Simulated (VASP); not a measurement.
A run of VASP 6.6.1:

File POSCAR:

```
GaB
1.0
    2.7182400000      0.0000000000      0.0000000000
    0.0000000000      2.7182400000      0.0000000000
    0.0000000000      0.0000000000      3.2362100000
Ga B
1 1
Direct
    0.5000000000      0.5000000000      0.5000000000
    0.0000000000      0.0000000000      0.0000000000
```

The input INCAR.step1:

```
PREC     = Accurate       # precision mode
ENCUT    = 520            # plane-wave cutoff, eV
EDIFF    = 1E-5           # SCF threshold, eV
ISMEAR   = -1             # smearing method
SIGMA    = 0.05           # smearing width, eV
LREAL    = False          # projectors in reciprocal space
LASPH    = True           # aspherical terms in the spheres
NELM     = 100            # most SCF steps
ALGO     = Normal         # electronic algorithm
ISIF     = 2              # what is computed and relaxed
LWAVE    = True           # write WAVECAR
LCHARG   = False          # write CHGCAR
NBANDS   = 15             # bands
GGA      = PE             # functional
```

INCAR.step2

```
PREC     = Accurate       # precision mode
ENCUT    = 520            # plane-wave cutoff, eV
EDIFF    = 1E-7           # SCF threshold, eV
ISMEAR   = -1             # smearing method
SIGMA    = 0.05           # smearing width, eV
LREAL    = False          # projectors in reciprocal space
LASPH    = True           # aspherical terms in the spheres
NELM     = 100            # most SCF steps
ALGO     = Normal         # electronic algorithm
ISIF     = 2              # what is computed and relaxed
LWAVE    = False          # write WAVECAR
LCHARG   = False          # write CHGCAR
GGA      = PE             # functional
LHFCALC  = True           # exact exchange
AEXX     = 0.25           # exact-exchange fraction
HFSCREEN = 0.2            # screening, 1/A
PRECFOCK = Normal       
NBANDS   = 15             # bands
ISTART   = 1
```

The input KPOINTS:

```
regular mesh
0
Gamma
  5 5 4
```

Potentials or basis: VASP PAW PBE potentials, release 64 (Ga_d, B).

Run with:

```console
$ cat potpaw_PBE.64/Ga_d/POTCAR potpaw_PBE.64/B/POTCAR > POTCAR
$ cp INCAR.step1 INCAR
$ mpirun -np 1 vasp_std > vasp.out
$ cp INCAR.step2 INCAR
$ mpirun -np 1 vasp_std > vasp.out
```

Hardware: 1 thread of Intel(R) Xeon(R) Platinum 8259CL CPU @ 2.50GHz (Skylake/Cascade Lake), with other jobs on the host.

Question: How long does it take, and how much memory?

Answer: Run time: 8.9 min on 1 thread of Intel(R) Xeon(R) Platinum 8259CL CPU @ 2.50GHz (Skylake/Cascade Lake), on a shared host, peak memory 0.24 GiB. Counts: k points 18.
